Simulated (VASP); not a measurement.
# Be2SeO4 (P1) in VASP: a series of runs

The runs below take Be2SeO4 through single point, with PBE.

All numbers are computed with VASP 6.6.1; they aren't measurements. Logs are shortened: lines on timing, memory, paths and dates and some standing lists are left out, and cuts for length are marked.

## 1. The cell of the first run

The typed cell holds 7 atoms: a = 2.972 Å, b = 4.432 Å, c = 6.668 Å, α = 96.34°, β = 100.16°, γ = 93.32°.

## 2. Single point, PBE

Contents of INCAR:

```
  ALGO = Normal
  EDIFF = 1E-6
  ENCUT = 600
  GGA = PE
  GGA_COMPAT = False
  ISIF = 2
  ISMEAR = 0
  LASPH = True
  LCHARG = False
  LREAL = False
  LWAVE = False
  NBANDS = 26
  NELM = 120
  PREC = Accurate
  SIGMA = 0.1
```

Contents of KPOINTS:

```
k-points
0
Gamma
  4 4 2
```

Contents of POSCAR:

```
Be2SeO4
1.0
    2.9720163813     -0.0013127231      0.0002150560
   -0.2549069483      4.4240403785     -0.0460641304
   -1.1767432391     -0.7377372464      6.5217241457
Be Se O
2 1 4
Direct
    0.2950230661      0.6091188581      0.6594089882
    0.6482343020      0.4861959076      0.3217092660
    0.1467460575      0.9156617567      0.0752050494
    0.1204621752      0.6075846307      0.2241579713
    0.7556315662      0.5670880519      0.5646066469
    0.4302097515      0.7014750900      0.8996949251
    0.6036930813      0.1128757051      0.2552171531
```

Potentials or basis: VASP PAW PBE potentials, release 64 (Be, Se, O).

Run with:

```bash
> cat potpaw_PBE.64/Be/POTCAR potpaw_PBE.64/Se/POTCAR potpaw_PBE.64/O/POTCAR > POTCAR
> mpirun -np 1 vasp_std > vasp.out
```

OUTCAR:

```text
EDIFF = 1E-6
   ENCUT = 600
   GGA = PE
   ISIF = 2
   ISMEAR = 0
   LASPH = True
   LREAL = False
   NELM = 120
   PREC = Accurate

 ion  position               nearest neighbor table
   1  0.295  0.609  0.659-   6 1.58   5 1.61   5 1.62
   2  0.648  0.486  0.322-   5 1.59   7 1.66   4 1.73   4 1.73
   3  0.147  0.916  0.075-   7 1.76   4 1.78   6 1.78   7 2.33   6 2.33
   4  0.120  0.608  0.224-   2 1.73   2 1.73   3 1.78
   5  0.756  0.567  0.565-   2 1.59   1 1.61   1 1.62
   6  0.430  0.701  0.900-   1 1.58   3 1.78   3 2.33
   7  0.604  0.113  0.255-   2 1.66   3 1.76   3 2.33

  LATTYP: Found a triclinic cell.
 ALAT       =     2.9720166790
 B/A-ratio  =     1.8428993254
 C/A-ratio  =     2.2435853934
 COS(alpha) =     0.0063166443
 COS(beta)  =     0.1763572402
 COS(gamma) =     0.5895208737

  Lattice vectors:

 A1 = (   2.9720163813,  -0.0013127231,   0.0002150560)
 A2 = (   3.2269233296,  -4.4253531016,   0.0462791864)
 A3 = (   1.1767432391,   0.7377372464,  -6.5217241457)

Analysis of symmetry for initial positions (statically):
=====================================================================
 Subroutine PRICEL returns:
 Original cell was already a primitive cell.

 Routine SETGRP: Setting up the symmetry group for a
 triclinic supercell.

 Subroutine GETGRP returns: Found  1 space group operations
 (whereof  1 operations were pure point group operations)
 out of a pool of  2 trial point group operations.

The static configuration has the point symmetry C_1 .

Analysis of symmetry for dynamics (positions and initial velocities):
=====================================================================
 Subroutine PRICEL returns:
 Original cell was already a primitive cell.

 Routine SETGRP: Setting up the symmetry group for a
 triclinic supercell.

 Subroutine GETGRP returns: Found  1 space group operations
 (whereof  1 operations were pure point group operations)
 out of a pool of  2 trial point group operations.

The dynamic configuration has the point symmetry C_1 .

 Subroutine INISYM returns: Found  1 space group operations
 (whereof  1 operations are pure point group operations),
 and found     1 'primitive' translations

----------------------------------------------------------------------------------------

                                     Primitive cell

  volume of cell :      85.6476

  direct lattice vectors                    reciprocal lattice vectors
     2.972016381 -0.001312723  0.000215056     0.336476196  0.020043036  0.062979141
    -0.254906948  4.424040378 -0.046064130     0.000098106  0.226310112  0.025617895
    -1.176743239 -0.737737246  6.521724146    -0.000010402  0.001597809  0.153512553

  length of vectors
     2.972016679  4.431617394  6.667973210     0.342905710  0.227755468  0.153520868

  position of ions in fractional coordinates (direct lattice)
     0.295023066  0.609118858  0.659408988
     0.648234302  0.486195908  0.321709266
     0.146746058  0.915661757  0.075205049
     0.120462175  0.607584631  0.224157971
     0.755631566  0.567088052  0.564606647
     0.430209752  0.701475090  0.899694925
     0.603693081  0.112875705  0.255217153

  ion indices of the primitive-cell ions
   primitive index   ion index
                 1           1
                 2           2
                 3           3
                 4           4
                 5           5
                 6           6
                 7           7

----------------------------------------------------------------------------------------

 KPOINTS: k-points

Automatic generation of k-mesh.
 Grid dimensions read from file:
 generate k-points for:    4    4    2

 Generating k-lattice:

  Cartesian coordinates                     Fractional coordinates (reciprocal lattice)
     0.084119049  0.005010759  0.015744785     0.250000000  0.000000000 -0.000000000
     0.000024527  0.056577528  0.006404474     0.000000000  0.250000000  0.000000000
    -0.000005201  0.000798904  0.076756276    -0.000000000  0.000000000  0.500000000

  Length of vectors
     0.085726428  0.056938867  0.076760434

  Shift w.r.t. Gamma in fractional coordinates (k-lattice)
     0.000000000  0.000000000  0.000000000

 Subroutine IBZKPT returns following result:
 ===========================================

 Found     20 irreducible k-points:

 Following reciprocal coordinates:
            Coordinates               Weight
  0.000000  0.000000  0.000000      1.000000
  0.250000  0.000000 -0.000000      2.000000
  0.500000  0.000000 -0.000000      1.000000
  0.000000  0.250000 -0.000000      2.000000
  0.250000  0.250000  0.000000      2.000000
  0.500000  0.250000  0.000000      2.000000
[... 12 lines left out ...]
  0.250000  0.500000  0.500000      2.000000
  0.500000  0.500000  0.500000      1.000000
   k-points           NKPTS =     20   k-points in BZ     NKDIM =     20   number of bands    NBANDS=     26
   number of dos      NEDOS =    301   number of ions     NIONS =      7
   total plane-waves  NPLWV =  46656
   dimension x,y,z NGX =    24 NGY =   36 NGZ =   54
   dimension x,y,z NGXF=    48 NGYF=   72 NGZF=  108
   ions per type =               2   1   4
   NGX,Y,Z   is equivalent  to a cutoff of  13.42, 13.50, 13.46 a.u.
   NGXF,Y,Z  is equivalent  to a cutoff of  26.85, 27.01, 26.93 a.u.
 SYSTEM =  unknown system
   PREC   = accura    normal or accurate (medium, high low for compatibility)
   ISTART =      0    job   : 0-new  1-cont  2-samecut
   ICHARG =      2    charge: 1-file 2-atom 10-const
   ISPIN  =      1    spin polarized calculation?
   LNONCOLLINEAR =      F non collinear calculations
   LSORBIT =      F    spin-orbit coupling
   LASPH  =      T    aspherical Exc in radial PAW
   ENCUT  =  600.0 eV  44.10 Ry    6.64 a.u.   5.94  8.85 13.32*2*pi/ulx,y,z
   NELM   =    120;   NELMIN=  2; NELMDL= -5     # of ELM steps
   EDIFF  = 0.1E-05   stopping-criterion for ELM
   LREAL  =      F    real-space projection
[... 7 lines left out ...]
   TEBEG  =    0.0;   TEEND  =   0.0 temperature during run
   PSTRESS=    0.0 pullay stress
   NELECT =      34.0000    total number of electrons
   NUPDOWN=      -1.0000    fix difference up-down
   EMIN   =  10.00;   EMAX   =-10.00  energy-range for DOS
   EFERMI =   0.00;   METHOD = LEGACY
   ISMEAR =     0;   SIGMA  =   0.10  broadening in eV -4-tet -1-fermi 0-gaus
   EFERMI_NEDOS =   21; number of points for ismear=-14 and -15
   IALGO  =     38    algorithm
   IMIX   =      4    mixing-type and parameters
     AMIX     =   0.40;   BMIX     =  1.00
     AMIX_MAG =   1.60;   BMIX_MAG =  1.00
  volume/ion in A,a.u.               =      12.24        82.57
  Fermi-wavevector in a.u.,A,eV,Ry     =   1.203177  2.273674 19.696254  1.447634
  Thomas-Fermi vector in A             =   2.338937
   LORBIT       =      0    0 simple, 1 ext, 2 COOP (PROOUT), +10 PAW based schemes
   GGA     = PE    functional components
   LHFCALC =     F    Hartree Fock is set to
   AEXX    =    0.0000 exact exchange contribution
   IVDW    =     0    specifies the selected vdW correction
   LEPSILON=     F    determine dielectric tensor
   LRPA    =     F    only Hartree local field effects (RPA)
 non-spin polarized calculation
 Gauss-broadening in eV      SIGMA  =   0.10
  energy-cutoff  :      600.00
  volume of cell :       85.65
 maximum number of plane-waves:      2878
   NGX = 11   NGY = 17   NGZ = 27

 number of electron      33.9999999 magnetization

 Free energy of the ion-electron system (eV)
  ---------------------------------------------------
  ext. energy  EPLUGINS =         0.00000000
  ---------------------------------------------------
  free energy    TOTEN  =       -42.78407469 eV

  energy without entropy =      -42.78407469  energy(sigma->0) =      -42.78407469

 E-fermi :   1.7753     XC(G=0):  -8.9997

 val. band max:        1.3335718069   @ k =   0.2500   0.0000  -0.0000
 cond. band min:       4.8182500516   @ k =   0.0000   0.0000   0.5000
 fundamental gap:      3.4846782448
 Fermi energy:         1.7752980734

 k-point     1 :       0.0000    0.0000    0.0000
  band No.  band energies     occupation
      1     -19.6619      2.00000
      2     -16.9460      2.00000
      3     -16.3378      2.00000
      4     -15.5970      2.00000
      5      -9.7926      2.00000
      6      -5.0329      2.00000
[... 18 lines left out ...]
     25      12.7652      0.00000
     26      13.3275      0.00000

 k-point     2 :       0.2500    0.0000   -0.0000
  band No.  band energies     occupation
      1     -19.1517      2.00000
      2     -16.7059      2.00000
      3     -16.3896      2.00000
      4     -15.5012      2.00000
      5     -10.0141      2.00000
      6      -5.1570      2.00000
[... 18 lines left out ...]
     25      12.9074      0.00000
     26      13.5332      0.00000

 k-point     3 :       0.5000    0.0000   -0.0000
  band No.  band energies     occupation
      1     -18.4159      2.00000
      2     -16.7503      2.00000
      3     -16.3405      2.00000
      4     -15.4055      2.00000
      5     -10.4340      2.00000
      6      -5.7772      2.00000
[... 18 lines left out ...]
     25      12.7159      0.00000
     26      13.6573      0.00000

 k-point     4 :       0.0000    0.2500   -0.0000
  band No.  band energies     occupation
      1     -19.5563      2.00000
      2     -16.9849      2.00000
      3     -16.5535      2.00000
      4     -15.5580      2.00000
      5      -9.6453      2.00000
      6      -4.9099      2.00000
[... 18 lines left out ...]
     25      13.0460      0.00000
     26      13.2180      0.00000
[... 380 lines left out ...]
      1     -19.4306      2.00000
      2     -17.0508      2.00000
      3     -16.7955      2.00000
      4     -15.4644      2.00000
      5      -9.5355      2.00000
      6      -4.8707      2.00000
[... 18 lines left out ...]
     25      12.4791      0.00000
     26      14.0499      0.00000

 k-point    19 :       0.2500    0.5000    0.5000
  band No.  band energies     occupation
      1     -18.9599      2.00000
      2     -16.8461      2.00000
      3     -16.6015      2.00000
      4     -15.4338      2.00000
      5     -10.0278      2.00000
      6      -5.2720      2.00000
[... 18 lines left out ...]
     25      12.9583      0.00000
     26      13.4811      0.00000

 k-point    20 :       0.5000    0.5000    0.5000
  band No.  band energies     occupation
      1     -18.3404      2.00000
      2     -16.7286      2.00000
      3     -16.3581      2.00000
      4     -15.4101      2.00000
      5     -10.8049      2.00000
      6      -6.0859      2.00000
[... 18 lines left out ...]
     25      12.7863      0.00000
     26      13.3305      0.00000

------------------------ aborting loop because EDIFF is reached ----------------------------------------

  FORCE on cell =-STRESS in cart. coord.  units (eV):
  Direction    XX          YY          ZZ          XY          YZ          ZX
  --------------------------------------------------------------------------------------
  -------------------------------------------------------------------------------------
  Total        0.1413504      0.1130594      0.1786037      0.0179405      0.0306266      0.0046799
  in kB        2.6441876      2.1149590      3.3410706      0.3356057      0.5729203      0.0875444
  external PRESSURE =       2.7000724 kB  Pullay stress =       0.0000000 kB

 VOLUME and BASIS-vectors are now :
 -----------------------------------------------------------------------------
  energy-cutoff  :      600.00
  volume of cell :       85.65
      direct lattice vectors                 reciprocal lattice vectors
     2.972016381 -0.001312723  0.000215056     0.336476196  0.020043036  0.062979141
    -0.254906948  4.424040378 -0.046064130     0.000098106  0.226310112  0.025617895
    -1.176743239 -0.737737246  6.521724146    -0.000010402  0.001597809  0.153512553

 POSITION                                       TOTAL-FORCE (eV/Angst)
 -----------------------------------------------------------------------------------
     -0.05441      2.20791      4.27249         0.003116     -0.006997     -0.004668
      1.42406      1.91276      2.07584         0.006313     -0.001046     -0.006676
      0.11423      3.99525      0.44832        -0.150503      0.109418     -0.092879
     -0.06064      2.52245      1.43393        -0.009225     -0.098277      0.068928
      1.43680      2.09130      3.65625         0.001515      0.002249      0.015992
      0.04107      2.43905      5.83534         0.066681     -0.050340     -0.061225
      1.46509      0.31029      1.65939         0.082103      0.044994      0.080529
 -----------------------------------------------------------------------------------
    total drift:                               -0.000697     -0.000710      0.000190

  FREE ENERGIE OF THE ION-ELECTRON SYSTEM (eV)
  ---------------------------------------------------
  free  energy   TOTEN  =       -42.7840746881 eV

  energy  without entropy=      -42.7840746881  energy(sigma->0) =      -42.78407469
```

It took 50 s on 1 thread of Intel Xeon 8481C, shared host; peak memory 0.23 GiB.

What came out:

| Item | Value |
| --- | --- |
| Free energy | -42.7841 eV |
| Pressure | 0.3 GPa |
| Largest force | 0.208 eV/Å |
| Band gap on the k mesh | 3.48 eV (least direct gap 3.99 eV) |

Forces on the atoms (eV/Å):
```
Be   0.003 -0.007 -0.005
Be   0.006 -0.001 -0.007
Se  -0.151  0.109 -0.093
O   -0.009 -0.098  0.069
O    0.002  0.002  0.016
O    0.067 -0.050 -0.061
O    0.082  0.045  0.081
```

Caveat: the k points lie up to 0.54 Å⁻¹ apart. A k mesh can miss the band edges.

## 3. Single point, PBE

Contents of INCAR:

```
PREC = Accurate
ENCUT = 600
EDIFF = 1E-6
ISMEAR = 0
SIGMA = 0.1
LREAL = False
LASPH = True
NELM = 120
ALGO = Normal
ISIF = 2
LWAVE = False
LCHARG = False
GGA = PE
NBANDS = 26
GGA_COMPAT = False
```

Contents of KPOINTS:

```
regular mesh
0
Gamma
  4 4 2
```

Contents of POSCAR:

```
Be2SeO4
1.0
    2.9747643492     -0.0013550318      0.0001486571
   -0.2550757626      4.4212767694     -0.0323039712
   -1.1781238640     -0.7174796144      6.5087330436
Be Se O
2 1 4
Direct
    0.2945120110      0.6082883086      0.6593656624
    0.6476106153      0.4853780568      0.3217510283
    0.1476451957      0.9170549935      0.0749042549
    0.1205510910      0.6073956626      0.2241677423
    0.7552968050      0.5652755444      0.5650682779
    0.4305130563      0.7041669625      0.8994296610
    0.6038712254      0.1124404717      0.2553133733
```

Potentials or basis: VASP PAW PBE potentials, release 64 (Be, Se, O).

Run with:

```bash
> cat potpaw_PBE.64/Be/POTCAR potpaw_PBE.64/Se/POTCAR potpaw_PBE.64/O/POTCAR > POTCAR
> mpirun -np 1 vasp_std > vasp.out
```

Wall time 77 s (1 thread of Intel Xeon (Emerald Rapids), shared host); peak memory 0.23 GiB.

The run converged. Its results:

* Free energy: -42.7838 eV
* Pressure: 0.3 GPa
* Largest force: 0.212 eV/Å
* Band gap on the k mesh: 3.49 eV (least direct gap 4.00 eV)

Forces in eV/Å, atoms in the order of the input:
```
Be   0.004  0.002  0.004
Be   0.019 -0.001  0.004
Se  -0.171  0.093 -0.085
O   -0.018 -0.092  0.063
O    0.001 -0.007 -0.005
O    0.077 -0.049 -0.061
O    0.087  0.053  0.081
```

Stress tensor (GPa, compression positive):
```
0.16 0.02 0.02
0.02 0.23 0.05
0.02 0.05 0.38
```

Levels at points of the mesh, in eV from the valence-band top:
| k point | band 15 | band 16 | band 17 | band 18 | band 19 | band 20 |
| --- | --- | --- | --- | --- | --- | --- |
| (0.00, 0.00, 0.00) | -1.39 | -0.74 | -0.49 | 3.54 | 4.55 | 5.39 |
| (0.50, 0.00, 0.00) | -1.48 | -0.79 | -0.34 | 4.45 | 5.59 | 7.03 |
| (0.00, 0.50, 0.00) | -1.16 | -1.07 | -0.74 | 4.21 | 4.76 | 6.01 |
| (0.50, 0.50, 0.00) | -1.08 | -0.77 | -0.49 | 4.10 | 5.26 | 6.56 |
| (0.00, 0.00, 0.50) | -1.35 | -0.67 | -0.50 | 3.49 | 4.53 | 5.80 |
| (0.50, 0.00, 0.50) | -1.37 | -0.78 | -0.27 | 4.45 | 5.52 | 7.08 |
| (0.00, 0.50, 0.50) | -1.64 | -1.30 | -0.37 | 4.41 | 4.84 | 6.07 |
| (0.50, 0.50, 0.50) | -1.08 | -0.84 | -0.51 | 4.15 | 5.12 | 6.52 |

Caveat: the k points lie up to 0.54 Å⁻¹ apart. A k mesh can miss the band edges.
